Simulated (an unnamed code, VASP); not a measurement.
# Ni in VASP and in the unnamed code

```
Ni
1.0
    -1.52115    1.52115    1.18649
     1.52115   -1.52115    1.18649
     1.52115    1.52115   -1.18649
Ni
1
Direct
  0.00000 0.00000 0.00000
```

Alike in both runs: task single point; functional PBE; k mesh 34 × 34 × 34; occupations gaussian, width 0.15 eV; collinear spin.

|  | VASP | unnamed code |
| --- | --- | --- |
| version | VASP 6.6.1 | unnamed code |
| potentials or method | VASP PAW PBE potentials, release 64 (Ni) | scalar-relativistic, plane waves, PAW |
| plane-wave cutoff (eV) | 520 | 420 |
| valence electrons in the cell | 10 | 18 |

The unnamed code gave:

| Quantity | Value |
| --- | --- |
| gap on the k mesh at the Fermi level (eV) | none |
| pressure (GPa) | 3.2 |
| traceless stress, the component that is largest in VASP (GPa) | 13.53 |
| net moment per atom (μB) | 0.61 |
| size of the moment on the site where the two differ most (μB) | 0.65 |

Task: Estimate VASP's values.

Result: gap on the k mesh at the Fermi level (eV): none; pressure (GPa): 3.1; traceless stress, the component that is largest in VASP (GPa): 13.42; net moment per atom (μB): 0.60; size of the moment on the site where the two differ most (μB): 0.61.

Site moments also hang on the region over which each program counts them. A gap of «none» marks a metal or a gap that the smearing closes. With one functional, cell and mesh, what is left measures potentials, basis and numerics. VASP's potentials hold 10 valence electrons a cell and the unnamed code's 18, so a difference there can come from the potentials and not from the codes.

Time and hardware:

|  | VASP | unnamed code |
| --- | --- | --- |
| wall time | not given | 50 s |
| run on | 1 core | 1 thread |
| processor | virtual AMD Turin | AMD EPYC 9R45 (Zen 5) |
| launch command | `mpirun -np 1 vasp_std > vasp.out` | `dft run input.yaml --threads 1 --pin off --max-ram 2560MiB --backend cpu --events-out ev --progress --plain --runs-dir out` |

Each run was timed once on a shared host, so it is rough. A run may also have computed things that aren't shown. The unnamed code was a development build.
